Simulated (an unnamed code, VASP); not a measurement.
**As: VASP beside the unnamed code**

```xyz
4
Lattice="-2.7483 2.7483 2.7483 2.7483 -2.7483 2.7483 2.7483 2.7483 -2.7483" Properties=species:S:1:pos:R:3 pbc="T T T"
As    0.3941    0.3941    0.3941
As   -0.3941    2.3542    0.3941
As    2.3542    0.3941   -0.3941
As    0.3941   -0.3941    2.3542
```

Alike in both runs: task relaxation of cell and atoms; functional PBE; k mesh 4 × 4 × 4; occupations gaussian, width 0.1 eV; no spin polarisation.

|  | VASP | unnamed code |
| --- | --- | --- |
| version | VASP 6.6.1 | unnamed code |
| potentials or method | VASP PAW PBE potentials, release 64 (As) | scalar-relativistic, plane waves, PAW |
| plane-wave cutoff (eV) | 600 | 420 |
| valence electrons in the cell | 20 | 60 |

```csv
,VASP,unnamed code,unnamed code less VASP
"gap on the k mesh at the Fermi level, each at its own relaxed structure (eV)",1.40,1.41,+0.004
relaxed volume (Å³/atom),24.22,24.13,-0.087
relaxed length of the cell vector where the two differ most in proportion (Å),5.011,5.005,-0.0060
```

VASP's potentials hold 20 valence electrons a cell and the unnamed code's 60, so a difference there can come from the potentials and not from the codes.

Noted on VASP's run: the volume moved by over 15 %.

Time and hardware:

- unnamed code: 22 s of wall time on 1 thread of an Intel Xeon at 2.5 GHz (Skylake/Cascade Lake), started by `dft run input.yaml --threads 1 --pin off --max-ram 2560MiB --backend cpu --events-out ev --progress --plain --runs-dir out`.

Each time is that of a single run on a host shared with other jobs, which can slow it. The unnamed code's time covers its whole relaxation, of 5 steps. The unnamed code was a development build.
